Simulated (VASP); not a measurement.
# TaTe (Pm-3m) in VASP: settings compared

Aim: see how the results for TaTe move with the level of theory and the settings. Levels: r2SCAN, BLYP, PBE. Tasks: single point.

Everything below comes from runs of VASP 6.6.1. Logs are shortened: lines on timing, memory, paths and dates and some standing lists are left out, and cuts for length are marked.

## 1. The cell of the first run

It takes space group Pm-3m (No. 221, cubic). Conventional cell: a = 3.617 Å, b = 3.617 Å, c = 3.617 Å, α = 90.00°, β = 90.00°, γ = 90.00°. Within 4.1 Å of Ta (site symmetry m-3m) lie 8 Te at 3.13 Å and 6 Ta at 3.62 Å. Within 4.1 Å of Te (site symmetry m-3m) lie 8 Ta at 3.13 Å and 6 Te at 3.62 Å.

## 2. Single point, r2SCAN

File POSCAR:

```
TaTe
1.0
    3.6169455900      0.0000000000      0.0000000000
    0.0000000000      3.6169455900      0.0000000000
    0.0000000000      0.0000000000      3.6169455900
Ta Te
1 1
Direct
    0.0000000000      0.0000000000      0.0000000000
    0.5000000000      0.5000000000      0.5000000000
```

File INCAR.step1:

```
SYSTEM = TaTe
  PREC = Accurate
  ENCUT = 550
  ISMEAR = -1
  SIGMA = 0.05
  LREAL = .FALSE.
  LASPH = .TRUE.
  NELM = 120
  NBANDS = 16
  GGA = PE
  ALGO = Normal
  EDIFF = 1E-5
  LWAVE = .TRUE.
  LCHARG = .FALSE.
  GGA_COMPAT = .FALSE.
```

File INCAR.step2:

```
SYSTEM = TaTe
  PREC = Accurate
  ENCUT = 550
  EDIFF = 1E-6
  ISMEAR = -1
  SIGMA = 0.05
  LREAL = .FALSE.
  LASPH = .TRUE.
  NELM = 120
  ALGO = Normal
  ISIF = 2
  LWAVE = .FALSE.
  LCHARG = .FALSE.
  METAGGA = R2SCAN
  LMIXTAU = .TRUE.
  NBANDS = 16
  ISTART = 1
  GGA_COMPAT = .FALSE.
```

File KPOINTS:

```
Automatic mesh
0
G
  7 7 7
  0 0 0
```

Potentials or basis: VASP PAW PBE potentials, release 64 (Ta_pv, Te).

Command:

```sh
> cat potpaw_PBE.64/Ta_pv/POTCAR potpaw_PBE.64/Te/POTCAR > POTCAR
> cp INCAR.step1 INCAR
> mpirun -np 1 vasp_std > vasp.out
> cp INCAR.step2 INCAR
> mpirun -np 1 vasp_std > vasp.out
```

OUTCAR:

```text
SYSTEM = TaTe
   PREC = Accurate
   ENCUT = 550
   EDIFF = 1E-6
   ISMEAR = -1
   LREAL = .FALSE.
   LASPH = .TRUE.
   NELM = 120
   ISIF = 2
   METAGGA = R2SCAN
   ISTART = 1

 ion  position               nearest neighbor table
   1  0.000  0.000  0.000-   2 3.13   2 3.13   2 3.13   2 3.13   2 3.13   2 3.13   2 3.13   2 3.13

   2  0.500  0.500  0.500-   1 3.13   1 3.13   1 3.13   1 3.13   1 3.13   1 3.13   1 3.13   1 3.13

  LATTYP: Found a simple cubic cell.
 ALAT       =     3.6169455900

  Lattice vectors:

 A1 = (   3.6169455900,   0.0000000000,   0.0000000000)
 A2 = (   0.0000000000,   3.6169455900,   0.0000000000)
 A3 = (   0.0000000000,   0.0000000000,   3.6169455900)

Analysis of symmetry for initial positions (statically):
=====================================================================
 Subroutine PRICEL returns:
 Original cell was already a primitive cell.

 Routine SETGRP: Setting up the symmetry group for a
 simple cubic supercell.

 Subroutine GETGRP returns: Found 48 space group operations
 (whereof 48 operations were pure point group operations)
 out of a pool of 48 trial point group operations.

The static configuration has the point symmetry O_h .

Analysis of symmetry for dynamics (positions and initial velocities):
=====================================================================
 Subroutine PRICEL returns:
 Original cell was already a primitive cell.

 Routine SETGRP: Setting up the symmetry group for a
 simple cubic supercell.

 Subroutine GETGRP returns: Found 48 space group operations
 (whereof 48 operations were pure point group operations)
 out of a pool of 48 trial point group operations.

The dynamic configuration has the point symmetry O_h .

 Subroutine INISYM returns: Found 48 space group operations
 (whereof 48 operations are pure point group operations),
 and found     1 'primitive' translations

----------------------------------------------------------------------------------------

                                     Primitive cell

  volume of cell :      47.3180

  direct lattice vectors                    reciprocal lattice vectors
     3.616945590  0.000000000  0.000000000     0.276476374  0.000000000  0.000000000
     0.000000000  3.616945590  0.000000000     0.000000000  0.276476374  0.000000000
     0.000000000  0.000000000  3.616945590     0.000000000  0.000000000  0.276476374

  length of vectors
     3.616945590  3.616945590  3.616945590     0.276476374  0.276476374  0.276476374

  position of ions in fractional coordinates (direct lattice)
     0.000000000  0.000000000  0.000000000
     0.500000000  0.500000000  0.500000000

  ion indices of the primitive-cell ions
   primitive index   ion index
                 1           1
                 2           2

----------------------------------------------------------------------------------------

 KPOINTS: Automatic mesh

Automatic generation of k-mesh.
 Grid dimensions read from file:
 generate k-points for:    7    7    7

 Generating k-lattice:

  Cartesian coordinates                     Fractional coordinates (reciprocal lattice)
     0.039496625  0.000000000  0.000000000     0.142857143  0.000000000  0.000000000
     0.000000000  0.039496625  0.000000000     0.000000000  0.142857143  0.000000000
     0.000000000  0.000000000  0.039496625     0.000000000  0.000000000  0.142857143

  Length of vectors
     0.039496625  0.039496625  0.039496625

  Shift w.r.t. Gamma in fractional coordinates (k-lattice)
     0.000000000  0.000000000  0.000000000

 Subroutine IBZKPT returns following result:
 ===========================================

 Found     20 irreducible k-points:

 Following reciprocal coordinates:
            Coordinates               Weight
  0.000000  0.000000  0.000000      1.000000
  0.142857  0.000000  0.000000      6.000000
  0.285714  0.000000  0.000000      6.000000
  0.428571  0.000000  0.000000      6.000000
  0.142857  0.142857  0.000000     12.000000
  0.285714  0.142857  0.000000     24.000000
[... 12 lines left out ...]
  0.428571  0.428571  0.285714     24.000000
  0.428571  0.428571  0.428571      8.000000
   k-points           NKPTS =     20   k-points in BZ     NKDIM =     20   number of bands    NBANDS=     16
   number of dos      NEDOS =    301   number of ions     NIONS =      2
   total plane-waves  NPLWV =  21952
   dimension x,y,z NGX =    28 NGY =   28 NGZ =   28
   dimension x,y,z NGXF=    56 NGYF=   56 NGZF=   56
   ions per type =               1   1
   NGX,Y,Z   is equivalent  to a cutoff of  12.87, 12.87, 12.87 a.u.
   NGXF,Y,Z  is equivalent  to a cutoff of  25.74, 25.74, 25.74 a.u.
 SYSTEM =  TaTe
   PREC   = accura    normal or accurate (medium, high low for compatibility)
   ISTART =      1    job   : 0-new  1-cont  2-samecut
   ICHARG =      0    charge: 1-file 2-atom 10-const
   ISPIN  =      1    spin polarized calculation?
   LNONCOLLINEAR =      F non collinear calculations
   LSORBIT =      F    spin-orbit coupling
   LASPH  =      T    aspherical Exc in radial PAW
   ENCUT  =  550.0 eV  40.42 Ry    6.36 a.u.   6.92  6.92  6.92*2*pi/ulx,y,z
   NELM   =    120;   NELMIN=  2; NELMDL=  0     # of ELM steps
   EDIFF  = 0.1E-05   stopping-criterion for ELM
   LREAL  =      F    real-space projection
[... 7 lines left out ...]
   TEBEG  =    0.0;   TEEND  =   0.0 temperature during run
   PSTRESS=    0.0 pullay stress
   NELECT =      17.0000    total number of electrons
   NUPDOWN=      -1.0000    fix difference up-down
   EMIN   =  10.00;   EMAX   =-10.00  energy-range for DOS
   EFERMI =   0.00;   METHOD = LEGACY
   ISMEAR =    -1;   SIGMA  =   0.05  broadening in eV -4-tet -1-fermi 0-gaus
   EFERMI_NEDOS =   21; number of points for ismear=-14 and -15
   IALGO  =     38    algorithm
   IMIX   =      4    mixing-type and parameters
     AMIX     =   0.40;   BMIX     =  1.00
     AMIX_MAG =   1.60;   BMIX_MAG =  1.00
  volume/ion in A,a.u.               =      23.66       159.66
  Fermi-wavevector in a.u.,A,eV,Ry     =   1.163811  2.199284 18.428496  1.354456
  Thomas-Fermi vector in A             =   2.300356
   LORBIT       =      0    0 simple, 1 ext, 2 COOP (PROOUT), +10 PAW based schemes
   METAGGA = R2SCAN    functional components
   LHFCALC =     F    Hartree Fock is set to
   AEXX    =    0.0000 exact exchange contribution
   IVDW    =     0    specifies the selected vdW correction
   LEPSILON=     F    determine dielectric tensor
   LRPA    =     F    only Hartree local field effects (RPA)
 non-spin polarized calculation
  energy-cutoff  :      550.00
  volume of cell :       47.32
 maximum number of plane-waves:      1398
 NGX is ok and might be reduce to    28
   NGX = 13   NGY = 13   NGZ = 13

 number of electron      17.0000002 magnetization

 Free energy of the ion-electron system (eV)
  ---------------------------------------------------
  ext. energy  EPLUGINS =         0.00000000
  ---------------------------------------------------
  free energy    TOTEN  =       -73.04161738 eV

  energy without entropy =      -73.01952105  energy(sigma->0) =      -73.03056921

 E-fermi :   7.8184     XC(G=0): -11.8437

 val. band max:        7.7927623299   @ k =   0.4286   0.4286   0.1429
 cond. band min:       7.8345753058   @ k =   0.2857   0.1429   0.1429
 fundamental gap:      0.0418129759
 Fermi energy:         7.8184480514

 k-point     1 :       0.0000    0.0000    0.0000
  band No.  band energies     occupation
      1     -28.9792      2.00000
      2     -28.9792      2.00000
      3     -28.9792      2.00000
      4      -6.6405      2.00000
      5       5.3434      2.00000
      6       5.3434      2.00000
[... 8 lines left out ...]
     15      15.8717      0.00000
     16      17.7216      0.00000

 k-point     2 :       0.1429    0.0000    0.0000
  band No.  band energies     occupation
      1     -28.9946      2.00000
      2     -28.9778      2.00000
      3     -28.9778      2.00000
      4      -6.4281      2.00000
      5       3.6802      2.00000
      6       5.4519      2.00000
[... 8 lines left out ...]
     15      16.4799      0.00000
     16      17.7211      0.00000

 k-point     3 :       0.2857    0.0000    0.0000
  band No.  band energies     occupation
      1     -29.0289      2.00000
      2     -28.9747      2.00000
      3     -28.9747      2.00000
      4      -5.8599      2.00000
      5       1.4850      2.00000
      6       5.3107      2.00000
[... 8 lines left out ...]
     15      16.6654      0.00000
     16      16.7165      0.00000

 k-point     4 :       0.4286    0.0000    0.0000
  band No.  band energies     occupation
      1     -29.0563      2.00000
      2     -28.9721      2.00000
      3     -28.9721      2.00000
      4      -5.2428      2.00000
      5      -0.0090      2.00000
      6       5.0193      2.00000
[... 8 lines left out ...]
     15      14.3526      0.00000
     16      14.7990      0.00000

 k-point     5 :       0.1429    0.1429    0.0000
  band No.  band energies     occupation
      1     -28.9936      2.00000
      2     -28.9926      2.00000
      3     -28.9765      2.00000
      4      -6.2267      2.00000
      5       3.5829      2.00000
      6       4.0120      2.00000
[... 8 lines left out ...]
     15      16.3476      0.00000
     16      17.1708      0.00000

 k-point     6 :       0.2857    0.1429    0.0000
  band No.  band energies     occupation
      1     -29.0272      2.00000
      2     -28.9897      2.00000
      3     -28.9734      2.00000
      4      -5.6931      2.00000
      5       1.6646      2.00000
      6       4.1381      2.00000
[... 8 lines left out ...]
     15      14.8952      0.00000
     16      16.6120      0.00000
[... 191 lines left out ...]
 k-point    17 :       0.2857    0.2857    0.2857
  band No.  band energies     occupation
      1     -29.0198      2.00000
      2     -29.0171      2.00000
      3     -29.0171      2.00000
      4      -4.7068      2.00000
      5       2.7616      2.00000
      6       2.7616      2.00000
[... 8 lines left out ...]
     15      14.7928      0.00000
     16      17.7166      0.00000

 k-point    18 :       0.4286    0.2857    0.2857
  band No.  band energies     occupation
      1     -29.0441      2.00000
      2     -29.0160      2.00000
      3     -29.0141      2.00000
      4      -4.3053      2.00000
      5       1.6501      2.00000
      6       2.7051      2.00000
[... 8 lines left out ...]
     15      14.0774      0.00000
     16      17.6437      0.00000

 k-point    19 :       0.4286    0.4286    0.2857
  band No.  band energies     occupation
      1     -29.0409      2.00000
      2     -29.0406      2.00000
      3     -29.0122      2.00000
      4      -3.9258      2.00000
      5       1.9650      2.00000
      6       1.9969      2.00000
[... 8 lines left out ...]
     15      13.6793      0.00000
     16      15.7592      0.00000

 k-point    20 :       0.4286    0.4286    0.4286
  band No.  band energies     occupation
      1     -29.0379      2.00000
      2     -29.0373      2.00000
      3     -29.0373      2.00000
      4      -3.4413      2.00000
      5       1.8749      2.00000
      6       1.8749      2.00000
[... 8 lines left out ...]
     15      12.3942      0.00000
     16      13.5029      0.00000

------------------------ aborting loop because EDIFF is reached ----------------------------------------

  FORCE on cell =-STRESS in cart. coord.  units (eV):
  Direction    XX          YY          ZZ          XY          YZ          ZX
  --------------------------------------------------------------------------------------
  -------------------------------------------------------------------------------------
  Total       -5.3484969     -5.3484969     -5.3484969      0.0000000     -0.0000000      0.0000000
  in kB     -181.0991472   -181.0991472   -181.0991472      0.0000000     -0.0000000      0.0000000
  external PRESSURE =    -181.0991472 kB  Pullay stress =       0.0000000 kB

 VOLUME and BASIS-vectors are now :
 -----------------------------------------------------------------------------
  energy-cutoff  :      550.00
  volume of cell :       47.32
      direct lattice vectors                 reciprocal lattice vectors
     3.616945590  0.000000000  0.000000000     0.276476374  0.000000000  0.000000000
     0.000000000  3.616945590  0.000000000     0.000000000  0.276476374  0.000000000
     0.000000000  0.000000000  3.616945590     0.000000000  0.000000000  0.276476374

 POSITION                                       TOTAL-FORCE (eV/Angst)
 -----------------------------------------------------------------------------------
      0.00000      0.00000      0.00000         0.000000      0.000000      0.000000
      1.80847      1.80847      1.80847         0.000000      0.000000      0.000000
 -----------------------------------------------------------------------------------
    total drift:                               -0.000000      0.000000     -0.000000

  FREE ENERGIE OF THE ION-ELECTRON SYSTEM (eV)
  ---------------------------------------------------
  free  energy   TOTEN  =       -73.0416173767 eV

  energy  without entropy=      -73.0195210518  energy(sigma->0) =      -73.03056921
```

Run time: 54 s. Hardware: 1 thread of Intel Xeon 8481C, shared host; peak memory 0.17 GiB.

What came out:

| Item | Value |
| --- | --- |
| Free energy | -73.0416 eV |
| Pressure | -18.1 GPa |
| Band gap on the k mesh | zero (an odd number of electrons rules out a gap without spin polarisation) |

Caveat: the cell stands under tension; the PAW data sets were made with another functional, which shifts forces and pressure a little; spin-orbit coupling is left out, which moves the levels of the heavy elements; an odd number of electrons without spin polarisation forces a metal; a magnetic or distorted state may lie lower.

[end of part 1 of 2]

The gap in the log of VASP goes by the Fermi energy; the results here count the filled bands.